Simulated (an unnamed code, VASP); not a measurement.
## SrO: VASP beside the unnamed code

The input INCAR:

```
PREC = Accurate ; ENCUT = 600
EDIFF = 1E-6 ; ISMEAR = 0
SIGMA = 0.1 ; LREAL = F
LASPH = T ; NELM = 100
ALGO = Normal ; ISIF = 3
LWAVE = F ; LCHARG = F
GGA = PE ; IBRION = 2
NSW = 90 ; EDIFFG = -0.04
```

Contents of KPOINTS:

```
regular mesh
0
Gamma
  4 4 4
```

Contents of POSCAR:

```
SrO
1.0
    4.4761349600     -4.4761349600      0.0000000000
    4.4761349600      4.4761349600      0.0000000000
    0.0000000000      0.0000000000      4.1146370000
Sr O
2 2
Direct
    0.0000000000      0.0000000000      0.0000000000
    0.5000000000      0.5000000000      0.5000000000
    0.6950000000      0.3050000000      0.0000000000
    0.3050000000      0.6950000000      0.0000000000
```

Input for the unnamed code:

```yaml
crystal:
  lattice:
    - [4.47613496, -4.47613496, 0.0]
    - [4.47613496, 4.47613496, 0.0]
    - [0.0, 0.0, 4.114637]
  atoms:
    - { symbol: Sr, position: [0.0, 0.0, 0.0] }
    - { symbol: Sr, position: [0.5, 0.5, 0.5] }
    - { symbol: O, position: [0.695, 0.305, 0.0] }
    - { symbol: O, position: [0.305, 0.695, 0.0] }
basis:
  ecutwfc: 420
kpoints:
  mp_grid: { grid: [4, 4, 4] }
hamiltonian:
  xc: pbe
scf:
  occupations: { method: gaussian, width: 0.1 }
  lower_state_search: "off"
output:
  forces: true
  stress: true
  eigenvalues: true
relax:
  adjacent_minimum: "off"
  f_tol: 0.04
  max_steps: 70
  cell: { stress_tol: 0.4 }
```

Change from the starting cell: ordered vacancies on the anion sites of rutile (Cmmm, No. 65).

Alike in both runs: task relaxation of cell and atoms; functional PBE; k mesh 4 × 4 × 4; occupations gaussian, width 0.1 eV; no spin polarisation.

```csv
,VASP,unnamed code
version,VASP 6.6.1,unnamed code
potentials or method,"VASP PAW PBE potentials, release 64 (Sr_sv, O), cutoff 600 eV","scalar-relativistic, plane waves, PAW"
valence electrons in the cell,32,32
```

```tsv
	VASP	unnamed code	unnamed code less VASP
gap on the k mesh at the Fermi level, each at its own relaxed structure (eV)	none	none	-
relaxed volume (Å³/atom)	31.98	32.70	+0.716
relaxed length of the cell vector where the two differ most in proportion (Å)	5.838	5.924	+0.0859
```

A gap of «none» marks a metal or a gap that the smearing closes.

The k mesh is coarse, so the values compare programs but aren't converged. Noted on VASP's run: the volume moved by over 15 %.

Cost of the runs:

- unnamed code: 35 s of wall time on 1 thread of an Arm Neoverse V2, started by `dft run input.yaml --threads 1 --pin off --max-ram 2048MiB --backend cpu --events-out ev --progress --plain --runs-dir out`.

Each time is that of a single run on a host shared with other jobs, which can slow it. The unnamed code's time covers its whole relaxation, of 8 steps. The unnamed code was a development build.
